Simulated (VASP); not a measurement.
# BeSe3 (P6_3/mcm) in VASP: single point with PBE

Aim: the single point of BeSe3 with PBE.

All numbers are computed with VASP 6.6.1; they aren't measurements. Logs are shortened: lines on timing, memory, paths and dates and some standing lists are left out, and cuts for length are marked.

## 1. The cell of the first run

It takes space group P6_3/mcm (No. 193, hexagonal). The conventional cell has a = 6.833 Å, b = 6.833 Å, c = 4.254 Å, α = 90.00°, β = 90.00°, γ = 120.00°. Within 2.8 Å of Be (site symmetry -3m) lie 2 Be at 2.13 Å and 6 Se at 2.35 Å. Within 3.1 Å of Se (site symmetry m2m) lie 2 Be at 2.35 Å and 4 Se at 2.98 Å.

The cell was generated, and may not be a known phase.

## 2. Single point, PBE

The input, INCAR:

```
  PREC = Accurate
  ENCUT = 600
  EDIFF = 1E-6
  ISMEAR = 0
  SIGMA = 0.2
  LREAL = F
  LASPH = T
  NELM = 120
  ALGO = Normal
  ISIF = 2
  LWAVE = F
  LCHARG = F
  GGA = PE
  NBANDS = 30
  GGA_COMPAT = F
```

The input, KPOINTS:

```
Automatic mesh
0
Gamma
  3 3 3
```

The input, POSCAR:

```
BeSe3
1.0
    6.8333990690      0.0000000000      0.0000000000
   -3.4166995345      5.9178971880      0.0000000000
    0.0000000000      0.0000000000      4.2544984850
Be Se
2 6
Direct
    0.0000000000      0.0000000000      0.0000000000
    0.0000000000      0.0000000000      0.5000000000
    0.3062988987      0.0000000000      0.2500000000
    0.3062988987      0.3062988987      0.7500000000
    0.0000000000      0.3062988987      0.2500000000
    0.6937011013      0.0000000000      0.7500000000
    0.6937011013      0.6937011013      0.2500000000
    0.0000000000      0.6937011013      0.7500000000
```

Potentials or basis: VASP PAW PBE potentials, release 64 (Be, Se).

Command:

```
$ cat potpaw_PBE.64/Be/POTCAR potpaw_PBE.64/Se/POTCAR > POTCAR
$ mpirun -np 1 vasp_std > vasp.out
```

OUTCAR:

```text
PREC = Accurate
   ENCUT = 600
   EDIFF = 1E-6
   ISMEAR = 0
   LREAL = F
   LASPH = T
   NELM = 120
   ISIF = 2
   GGA = PE

 ion  position               nearest neighbor table
   1  0.000  0.000  0.000-   2 2.13   2 2.13   6 2.35   3 2.35   4 2.35   7 2.35   8 2.35   5 2.35

   2  0.000  0.000  0.500-   1 2.13   1 2.13   6 2.35   3 2.35   4 2.35   7 2.35   8 2.35   5 2.35

   3  0.306  0.000  0.250-   1 2.35   2 2.35
   4  0.306  0.306  0.750-   1 2.35   2 2.35
   5  0.000  0.306  0.250-   1 2.35   2 2.35
   6  0.694  0.000  0.750-   1 2.35   2 2.35
   7  0.694  0.694  0.250-   1 2.35   2 2.35
   8  0.000  0.694  0.750-   1 2.35   2 2.35

  LATTYP: Found a hexagonal cell.
 ALAT       =     6.8333990690
 C/A-ratio  =     0.6226035450

  Lattice vectors:

 A1 = (   6.8333990690,   0.0000000000,   0.0000000000)
 A2 = (  -3.4166995345,   5.9178971880,   0.0000000000)
 A3 = (   0.0000000000,   0.0000000000,   4.2544984850)

Analysis of symmetry for initial positions (statically):
=====================================================================
 Subroutine PRICEL returns:
 Original cell was already a primitive cell.

 Routine SETGRP: Setting up the symmetry group for a
 hexagonal supercell.

 Subroutine GETGRP returns: Found 24 space group operations
 (whereof 12 operations were pure point group operations)
 out of a pool of 24 trial point group operations.

The static configuration has the point symmetry D_3d.
 The point group associated with its full space group is D_6h.

Analysis of symmetry for dynamics (positions and initial velocities):
=====================================================================
 Subroutine PRICEL returns:
 Original cell was already a primitive cell.

 Routine SETGRP: Setting up the symmetry group for a
 hexagonal supercell.

 Subroutine GETGRP returns: Found 24 space group operations
 (whereof 12 operations were pure point group operations)
 out of a pool of 24 trial point group operations.

The dynamic configuration has the point symmetry D_3d.
 The point group associated with its full space group is D_6h.

 Subroutine INISYM returns: Found 24 space group operations
 (whereof 12 operations are pure point group operations),
 and found     1 'primitive' translations

----------------------------------------------------------------------------------------

                                     Primitive cell

  volume of cell :     172.0492

  direct lattice vectors                    reciprocal lattice vectors
     6.833399069  0.000000000  0.000000000     0.146340056  0.084489471  0.000000000
    -3.416699535  5.917897188  0.000000000     0.000000000  0.168978941  0.000000000
     0.000000000  0.000000000  4.254498485     0.000000000  0.000000000  0.235045330

  length of vectors
     6.833399069  6.833399069  4.254498485     0.168978941  0.168978941  0.235045330

  position of ions in fractional coordinates (direct lattice)
     0.000000000  0.000000000  0.000000000
     0.000000000  0.000000000  0.500000000
     0.306298899  0.000000000  0.250000000
     0.306298899  0.306298899  0.750000000
     1.000000000  0.306298899  0.250000000
     0.693701101  0.000000000  0.750000000
     0.693701101  0.693701101  0.250000000
     1.000000000  0.693701101  0.750000000

  ion indices of the primitive-cell ions
   primitive index   ion index
                 1           1
                 2           2
                 3           3
                 4           4
                 5           5
                 6           6
                 7           7
                 8           8

----------------------------------------------------------------------------------------

 KPOINTS: Automatic mesh

Automatic generation of k-mesh.
 Grid dimensions read from file:
 generate k-points for:    3    3    3

 Generating k-lattice:

  Cartesian coordinates                     Fractional coordinates (reciprocal lattice)
     0.048780019  0.028163157  0.000000000     0.333333333  0.000000000  0.000000000
     0.000000000  0.056326314  0.000000000     0.000000000  0.333333333  0.000000000
     0.000000000  0.000000000  0.078348443     0.000000000  0.000000000  0.333333333

  Length of vectors
     0.056326314  0.056326314  0.078348443

  Shift w.r.t. Gamma in fractional coordinates (k-lattice)
     0.000000000  0.000000000  0.000000000

 Subroutine IBZKPT returns following result:
 ===========================================

 Found      6 irreducible k-points:

 Following reciprocal coordinates:
            Coordinates               Weight
  0.000000  0.000000  0.000000      1.000000
  0.333333  0.000000  0.000000      6.000000
  0.333333  0.333333  0.000000      2.000000
  0.000000  0.000000  0.333333      2.000000
  0.333333  0.000000  0.333333     12.000000
  0.333333  0.333333  0.333333      4.000000
   k-points           NKPTS =      6   k-points in BZ     NKDIM =      6   number of bands    NBANDS=     30
   number of dos      NEDOS =    301   number of ions     NIONS =      8
   total plane-waves  NPLWV = 112896
   dimension x,y,z NGX =    56 NGY =   56 NGZ =   36
   dimension x,y,z NGXF=   112 NGYF=  112 NGZF=   72
   ions per type =               2   6
   NGX,Y,Z   is equivalent  to a cutoff of  13.62, 13.62, 14.07 a.u.
   NGXF,Y,Z  is equivalent  to a cutoff of  27.25, 27.25, 28.13 a.u.
 SYSTEM =  unknown system
   PREC   = accura    normal or accurate (medium, high low for compatibility)
   ISTART =      0    job   : 0-new  1-cont  2-samecut
   ICHARG =      2    charge: 1-file 2-atom 10-const
   ISPIN  =      1    spin polarized calculation?
   LNONCOLLINEAR =      F non collinear calculations
   LSORBIT =      F    spin-orbit coupling
   LASPH  =      T    aspherical Exc in radial PAW
   ENCUT  =  600.0 eV  44.10 Ry    6.64 a.u.  13.65 13.65  8.50*2*pi/ulx,y,z
   NELM   =    120;   NELMIN=  2; NELMDL= -5     # of ELM steps
   EDIFF  = 0.1E-05   stopping-criterion for ELM
   LREAL  =      F    real-space projection
   EDIFFG = 0.1E-04   stopping-criterion for IOM
   NSW    =      0    number of steps for IOM
   IBRION =     -1    ionic relax: 0-MD 1-quasi-New 2-CG
   NFREE  =      0    steps in history (QN), initial steepest desc. (CG)
   ISIF   =      2    stress and relaxation
   ISYM   =      2    0-nonsym 1-usesym 2-fastsym
   POTIM  = 0.5000    time-step for ionic-motion
   TEBEG  =    0.0;   TEEND  =   0.0 temperature during run
   PSTRESS=    0.0 pullay stress
   NELECT =      40.0000    total number of electrons
   NUPDOWN=      -1.0000    fix difference up-down
   EMIN   =  10.00;   EMAX   =-10.00  energy-range for DOS
   EFERMI =   0.00;   METHOD = LEGACY
   ISMEAR =     0;   SIGMA  =   0.20  broadening in eV -4-tet -1-fermi 0-gaus
   EFERMI_NEDOS =   21; number of points for ismear=-14 and -15
   IALGO  =     38    algorithm
   IMIX   =      4    mixing-type and parameters
     AMIX     =   0.40;   BMIX     =  1.00
     AMIX_MAG =   1.60;   BMIX_MAG =  1.00
  volume/ion in A,a.u.               =      21.51       145.13
  Fermi-wavevector in a.u.,A,eV,Ry     =   1.006647  1.902287 13.787309  1.013339
  Thomas-Fermi vector in A             =   2.139403
   LORBIT       =      0    0 simple, 1 ext, 2 COOP (PROOUT), +10 PAW based schemes
   GGA     = PE    functional components
   LHFCALC =     F    Hartree Fock is set to
   AEXX    =    0.0000 exact exchange contribution
   IVDW    =     0    specifies the selected vdW correction
   LEPSILON=     F    determine dielectric tensor
   LRPA    =     F    only Hartree local field effects (RPA)
 non-spin polarized calculation
 Gauss-broadening in eV      SIGMA  =   0.20
  energy-cutoff  :      600.00
  volume of cell :      172.05
 maximum number of plane-waves:      5777
 NGX is ok and might be reduce to    54
   NGX = 27   NGY = 27   NGZ = 17

 number of electron      39.9999997 magnetization

 Free energy of the ion-electron system (eV)
  ---------------------------------------------------
  ext. energy  EPLUGINS =         0.00000000
  ---------------------------------------------------
  free energy    TOTEN  =       -27.50346342 eV

  energy without entropy =      -27.34650750  energy(sigma->0) =      -27.42498546

 E-fermi :   3.1986     XC(G=0):  -9.2629

 val. band max:        3.1398409008   @ k =   0.3333   0.3333   0.0000
 cond. band min:       3.2033679581   @ k =   0.0000   0.0000   0.0000
 fundamental gap:      0.0635270573
 Fermi energy:         3.1986416707

 k-point     1 :       0.0000    0.0000    0.0000
  band No.  band energies     occupation
      1     -11.8152      2.00000
      2     -10.1728      2.00000
      3     -10.1728      2.00000
      4      -8.8549      2.00000
      5      -8.8549      2.00000
      6      -7.8899      2.00000
[... 22 lines left out ...]
     29      10.3266      0.00000
     30      10.6704      0.00000

 k-point     2 :       0.3333    0.0000    0.0000
  band No.  band energies     occupation
      1     -11.6378      2.00000
      2     -10.5529      2.00000
      3     -10.3147      2.00000
      4      -8.7274      2.00000
      5      -8.4908      2.00000
      6      -8.0147      2.00000
[... 22 lines left out ...]
     29       9.1873      0.00000
     30       9.9176      0.00000

 k-point     3 :       0.3333    0.3333    0.0000
  band No.  band energies     occupation
      1     -11.5125      2.00000
      2     -10.5825      2.00000
      3     -10.5825      2.00000
      4      -8.4278      2.00000
      5      -8.4278      2.00000
      6      -8.1906      2.00000
[... 22 lines left out ...]
     29       9.3577      0.00000
     30       9.5170      0.00000

 k-point     4 :       0.0000    0.0000    0.3333
  band No.  band energies     occupation
      1     -11.1253      2.00000
      2      -9.7406      2.00000
      3      -9.7406      2.00000
      4      -9.3043      2.00000
      5      -9.0311      2.00000
      6      -9.0311      2.00000
[... 22 lines left out ...]
     29       9.0624      0.00000
     30       9.0624      0.00000

 k-point     5 :       0.3333    0.0000    0.3333
  band No.  band energies     occupation
      1     -10.9702      2.00000
      2     -10.0239      2.00000
      3      -9.8447      2.00000
      4      -9.2644      2.00000
      5      -8.9949      2.00000
      6      -8.9292      2.00000
[... 22 lines left out ...]
     29       9.8357      0.00000
     30      10.0992      0.00000

 k-point     6 :       0.3333    0.3333    0.3333
  band No.  band energies     occupation
      1     -10.8639      2.00000
      2     -10.0456      2.00000
      3     -10.0456      2.00000
      4      -9.2480      2.00000
      5      -8.9248      2.00000
      6      -8.9248      2.00000
[... 22 lines left out ...]
     29       9.6630      0.00000
     30       9.6667      0.00000

------------------------ aborting loop because EDIFF is reached ----------------------------------------

  FORCE on cell =-STRESS in cart. coord.  units (eV):
  Direction    XX          YY          ZZ          XY          YZ          ZX
  --------------------------------------------------------------------------------------
  -------------------------------------------------------------------------------------
  Total        0.3964234      0.3964234      0.0721626      0.0000000      0.0000000     -0.0000000
  in kB        3.6916226      3.6916226      0.6720013      0.0000000      0.0000000     -0.0000000
  external PRESSURE =       2.6850821 kB  Pullay stress =       0.0000000 kB

 VOLUME and BASIS-vectors are now :
 -----------------------------------------------------------------------------
  energy-cutoff  :      600.00
  volume of cell :      172.05
      direct lattice vectors                 reciprocal lattice vectors
     6.833399069  0.000000000  0.000000000     0.146340056  0.084489471  0.000000000
    -3.416699535  5.917897188  0.000000000     0.000000000  0.168978941  0.000000000
     0.000000000  0.000000000  4.254498485     0.000000000  0.000000000  0.235045330

 POSITION                                       TOTAL-FORCE (eV/Angst)
 -----------------------------------------------------------------------------------
      0.00000      0.00000      0.00000         0.000000     -0.000000      0.000000
      0.00000      0.00000      2.12725        -0.000000     -0.000000      0.000000
      2.09306      0.00000      1.06362         0.008651     -0.000000     -0.000000
      1.04653      1.81265      3.19087         0.004325      0.007492      0.000000
     -1.04653      1.81265      1.06362        -0.004325      0.007492     -0.000000
      4.74034      0.00000      3.19087        -0.008651     -0.000000     -0.000000
      2.37017      4.10525      1.06362        -0.004325     -0.007492      0.000000
     -2.37017      4.10525      3.19087         0.004325     -0.007492      0.000000
 -----------------------------------------------------------------------------------
    total drift:                               -0.000000     -0.000000      0.000000

  FREE ENERGIE OF THE ION-ELECTRON SYSTEM (eV)
  ---------------------------------------------------
  free  energy   TOTEN  =       -27.5034634155 eV

  energy  without entropy=      -27.3465074960  energy(sigma->0) =      -27.42498546
```

It took 41 s on 1 thread of Intel Xeon 8481C, shared host; peak memory 0.32 GiB.

What came out:

- Free energy: -27.5035 eV
- Pressure: 0.3 GPa
- Largest force: 0.009 eV/Å
- Band gap on the k mesh: zero (bands 20 and 21 overlap by 0.26 eV)

Forces on the atoms (eV/Å):
```
Be   0.000  0.000  0.000
Be   0.000  0.000  0.000
Se   0.009  0.000  0.000
Se   0.004  0.007  0.000
Se  -0.004  0.007  0.000
Se  -0.009  0.000  0.000
Se  -0.004 -0.007  0.000
Se   0.004 -0.007  0.000
```

Levels at points of the mesh, in eV from the Fermi level:
```
           k point  band 18  band 19  band 20  band 21  band 22  band 23
(0.00, 0.00, 0.00)    -1.77    -0.82    -0.82     0.00     0.00     1.23
```

Caveat: the k points lie up to 0.49 Å⁻¹ apart; semilocal functionals underestimate gaps, and a narrow one can read as zero.

The gap in the log of VASP goes by the Fermi energy; the results here count the filled bands.